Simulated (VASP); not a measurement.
## Pt: single point with LDA

Pt:

```
CELL_PARAMETERS angstrom
0.00000 1.87323 1.87323
1.87323 0.00000 1.87323
1.87323 1.87323 0.00000
ATOMIC_POSITIONS crystal
Pt 0.00000 0.00000 0.00000
```

- Program: VASP 6.6.1
- Task: single point
- Functional: LDA
- Potentials or basis: VASP PAW LDA potentials, release 64 (Pt)
- Cutoff: 500 eV
- k mesh: 18 × 18 × 18
- Occupations: fermi-dirac, width 0.08 eV
- Spin: no spin polarisation

```json
{
 "Pressure": "49.9 GPa",
 "Band gap on the k mesh": "zero (bands 5 and 6 overlap by 2.85 eV)"
}
```

Levels at points of the mesh, in eV from the Fermi level:
| k point | band 1 | band 2 | band 3 | band 4 | band 5 | band 6 | band 7 | band 8 | band 9 | band 10 |
| --- | --- | --- | --- | --- | --- | --- | --- | --- | --- | --- |
| (0.00, 0.00, 0.00) | -11.90 | -4.78 | -4.78 | -4.78 | -2.04 | -2.04 | 14.07 | 19.80 | 19.80 | 19.80 |
| (0.50, 0.00, 0.00) | -8.95 | -4.87 | -4.87 | -1.06 | 0.07 | 0.07 | 6.99 | 13.70 | 19.75 | 19.75 |
| (0.50, 0.50, 0.00) | -8.80 | -8.27 | 0.05 | 0.65 | 0.65 | 1.51 | 10.50 | 11.74 | 11.74 | 21.93 |

It took 14 s on 1 thread of Intel Xeon 8481C, on a shared host, peak memory 0.14 GiB.

Caveat: the cell stands under pressure; spin-orbit coupling is left out, which moves the levels of the heavy elements.
